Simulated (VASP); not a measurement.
TiHgO3:

```
Ti Hg O
1.0
     3.92131    0.00000    0.00000
     0.00000    3.92131    0.00000
     0.00000    0.00000    3.92131
Ti Hg O
1 1 3
Cartesian
  1.9607 1.9607 1.9607
  0.0000 0.0000 0.0000
  1.9607 1.9607 0.0000
  1.9607 0.0000 1.9607
  0.0000 1.9607 1.9607
```

* Program: VASP 6.6.1
* Task: relaxation of cell and atoms
* Functional: LDA
* Potentials or basis: VASP PAW LDA potentials, release 64 (Ti_sv, Hg, O)
* Cutoff: 600 eV
* k mesh: 5 × 5 × 5
* Occupations: fermi-dirac, width 0.05 eV
* Spin: no spin polarisation

At the start: pressure -12.4 GPa; volume 12.06 Å³/atom.

Question: Where does the relaxation end?

Answer: Over 4 steps the energy falls by 33.4 meV/atom and the volume is 11.24 Å³/atom (-6.8 %); space group Pm-3m (No. 221, to 0.1 Å) before and after.

The path:
```csv
step,energy change (eV),largest force (eV/Å),pressure (GPa),volume (Å³)
1,0.0000,0.0000,-12.37,60.30
2,0.0147,0.0000,16.71,52.53
3,-0.1670,0.0000,-0.18,56.29
4,-0.1670,0.0000,0.10,56.21
```

Final structure:
```yaml
crystal:
  lattice:
    - [3.83074, 0.00000, 0.00000]
    - [0.00000, 3.83074, 0.00000]
    - [0.00000, 0.00000, 3.83074]
  atoms:
    - { symbol: Ti, position: [0.50000, 0.50000, 0.50000] }
    - { symbol: Hg, position: [0.00000, 0.00000, 0.00000] }
    - { symbol: O, position: [0.50000, 0.50000, 0.00000] }
    - { symbol: O, position: [0.50000, 0.00000, 0.50000] }
    - { symbol: O, position: [0.00000, 0.50000, 0.50000] }
```

The LDA cell relaxation behind this (5 atoms in its input) took 62 s of wall time on one MPI rank of Intel Xeon 8481C. Command: `mpirun -np 1 vasp_std > vasp.out`. The host was shared with other jobs, which can slow a run.
